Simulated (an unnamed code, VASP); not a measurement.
**One calculation of Rb, two programs**

POSCAR

```
Rb
1.0
   -2.9545118615      2.9545118615      2.7308451955
    2.9545118615     -2.9545118615      2.7308451955
    2.9545118615      2.9545118615     -2.7308451955
Rb
1
Direct
    0.0000000000      0.0000000000      0.0000000000
```

Contents of INCAR.step1:

```
SYSTEM = Rb
ALGO = Normal
EDIFF = 1E-5
ENCUT = 520
GGA = PE
ISIF = 2
ISMEAR = 0
LASPH = .TRUE.
LCHARG = .FALSE.
LREAL = .FALSE.
LWAVE = .TRUE.
NBANDS = 10
NELM = 80
PREC = Accurate
SIGMA = 0.05
```

The input INCAR.step2:

```
SYSTEM = Rb
AEXX = 0.1
ALGO = Normal
EDIFF = 1E-6
ENCUT = 520
ISIF = 2
ISMEAR = 0
ISTART = 1
IVDW = 12
LASPH = .TRUE.
LCHARG = .FALSE.
LHFCALC = .TRUE.
LMIXTAU = .TRUE.
LREAL = .FALSE.
LWAVE = .FALSE.
METAGGA = R2SCAN
NBANDS = 10
NELM = 80
PREC = Accurate
PRECFOCK = Normal
SIGMA = 0.05
VDW_A1 = 0.4709
VDW_A2 = 5.9157
VDW_S6 = 1.0
VDW_S8 = 1.1236
```

File KPOINTS:

```
k-points
0
G
  5 5 5
  0 0 0
```

Contents of input.yaml:

```yaml
crystal:
  lattice:
    - [-2.9545118615, 2.9545118615, 2.7308451955]
    - [2.9545118615, -2.9545118615, 2.7308451955]
    - [2.9545118615, 2.9545118615, -2.7308451955]
  atoms:
    - { symbol: Rb, position: [0.0, 0.0, 0.0] }
hamiltonian:
  xc: r2scanh
  pseudopotentials: { kind: nc, accuracy: standard }
  dispersion: d3bj
kpoints:
  mp_grid: { grid: [5, 5, 5] }
scf:
  occupations: { method: gaussian, width: 0.05 }
output:
  forces: true
  stress: true
  eigenvalues: true
```

Alike in both runs: task single point; functional r2SCANh; dispersion D3(BJ); k mesh 5 × 5 × 5; occupations gaussian, width 0.05 eV; no spin polarisation.

|  | VASP | unnamed code |
| --- | --- | --- |
| version | VASP 6.6.1 | unnamed code |
| potentials or method | VASP PAW PBE potentials, release 64 (Rb_sv) | PseudoDojo standard (PBE files) |
| plane-wave cutoff (eV) | 520 | 630 |
| valence electrons in the cell | 9 | 9 |

```csv
,VASP,unnamed code,unnamed code less VASP
gap on the k mesh at the Fermi level (eV),none,none,-
pressure (GPa),-0.1,-0.1,-0.01
"traceless stress, the component that is largest in VASP (GPa)",-0.09,-0.09,-0.002
```

VASP's potentials were made for PBE, not for r2SCANh. A gap of «none» marks a metal or a gap that the smearing closes.

Noted on the unnamed code's run: the meta-GGA runs on potentials made for a GGA.

Cost of the runs:

- unnamed code: 56 s of wall time on 1 thread of an Intel Xeon 6975P-C (Granite Rapids), started by `dft run input.yaml --threads 1 --pin off --max-ram 2560MiB --backend cpu --events-out ev --progress --plain --runs-dir out`.

Each run was timed once on a shared host, so it is rough. A time includes anything else that the run computed. The unnamed code was a development build.
